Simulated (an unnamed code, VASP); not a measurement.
# Sn2As in VASP and in the unnamed code

```
Sn As
1.0
     6.45146    0.00000    0.00000
    -3.22573    5.58713    0.00000
     0.00000    0.00000    6.00405
Sn As
6 3
Direct
  0.33305 0.00000 0.24910
  0.00000 0.33305 0.24910
  0.66695 0.66695 0.24910
  0.00000 0.66695 0.75090
  0.66695 0.00000 0.75090
  0.33305 0.33305 0.75090
  0.33333 0.66667 0.50000
  0.66667 0.33333 0.50000
  0.00000 0.00000 0.00000
```

Alike in both runs: task relaxation of cell and atoms; functional PBE; k mesh 3 × 3 × 4; occupations gaussian, width 0.1 eV; no spin polarisation.

|  | VASP | unnamed code |
| --- | --- | --- |
| version | VASP 6.6.1 | unnamed code |
| potentials or method | VASP PAW PBE potentials, release 64 (Sn_d, As), cutoff 600 eV | scalar-relativistic, plane waves, PAW |
| valence electrons in the cell | 99 | 129 |

The unnamed code gave:

| Quantity | Value |
| --- | --- |
| gap on the k mesh at the Fermi level, each at its own relaxed structure (eV) | none |
| relaxed volume (Å³/atom) | 29.33 |
| relaxed length of the cell vector where the two differ most in proportion (Å) | 7.228 |

Task: Which values does VASP return?

Result: gap on the k mesh at the Fermi level, each at its own relaxed structure (eV): none; relaxed volume (Å³/atom): 29.52; relaxed length of the cell vector where the two differ most in proportion (Å): 7.269.

A gap of «none» marks a metal or a gap that the smearing closes. VASP's potentials hold 99 valence electrons a cell and the unnamed code's 129, so a difference there can come from the potentials and not from the codes.

The k mesh is coarse, so the values compare programs but aren't converged. Noted on VASP's run: the volume moved by over 15 %.

Cost of the runs:

|  | VASP | unnamed code |
| --- | --- | --- |
| wall time | not given | 218 s |
| run on | 1 core | 1 thread |
| processor | Intel Xeon 6975P-C (Granite Rapids) | not recorded |
| launch command | `mpirun -np 1 vasp_std > vasp.out` | `dft run input.yaml --threads 1 --pin off --max-ram 2560MiB --backend cpu --events-out ev --progress --plain --runs-dir out` |

Each time is that of a single run on a host shared with other jobs, which can slow it. The unnamed code's time covers its whole relaxation, of 9 steps. The unnamed code was a development build.
